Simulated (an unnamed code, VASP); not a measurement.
## One calculation of Pd2PtS3, two programs

```
Pd Pt S
1.0
     4.52144    0.00000    0.00000
    -2.26072    3.91568    0.00000
     0.00000    0.00000    8.02276
Pd Pt S
2 1 3
Direct
  0.33333 0.66667 0.50000
  0.66667 0.33333 0.50000
  0.00000 0.00000 0.50000
  0.33333 0.66667 0.00000
  0.66667 0.33333 0.00000
  0.00000 0.00000 0.00000
```

Alike in both runs: task single point; functional PBE; k mesh 6 × 6 × 2; occupations gaussian, width 0.1 eV; no spin polarisation.

|  | VASP | unnamed code |
| --- | --- | --- |
| version | VASP 6.6.1 | unnamed code |
| potentials or method | VASP PAW PBE potentials, release 64 (Pd, Pt, S) | scalar-relativistic, plane waves, PAW |
| plane-wave cutoff (eV) | 520 | 420 |
| valence electrons in the cell | 48 | 72 |

|  | VASP | unnamed code | unnamed code less VASP |
| --- | --- | --- | --- |
| gap on the k mesh at the Fermi level (eV) | none | none | - |
| pressure (GPa) | -1.9 | -1.7 | +0.18 |
| traceless stress, the component that is largest in VASP (GPa) | 0.50 | 0.40 | -0.104 |

A gap of «none» marks a metal or a gap that the smearing closes. VASP's potentials hold 48 valence electrons a cell and the unnamed code's 72, so a difference there can come from the potentials and not from the codes.

The k mesh is coarse, so the values compare programs but aren't converged. Spin-orbit coupling is off throughout.

Time and hardware:

- unnamed code: 5.8 s of wall time on 1 thread of an Arm Neoverse V2, started by `dft run input.yaml --threads 1 --pin off --max-ram 2560MiB --backend cpu --events-out ev --progress --plain --runs-dir out`.

Each run was timed once on a host shared with other jobs, which can slow it. A run may also have computed things that aren't shown. The unnamed code was a development build. These times show the scale of the cost.
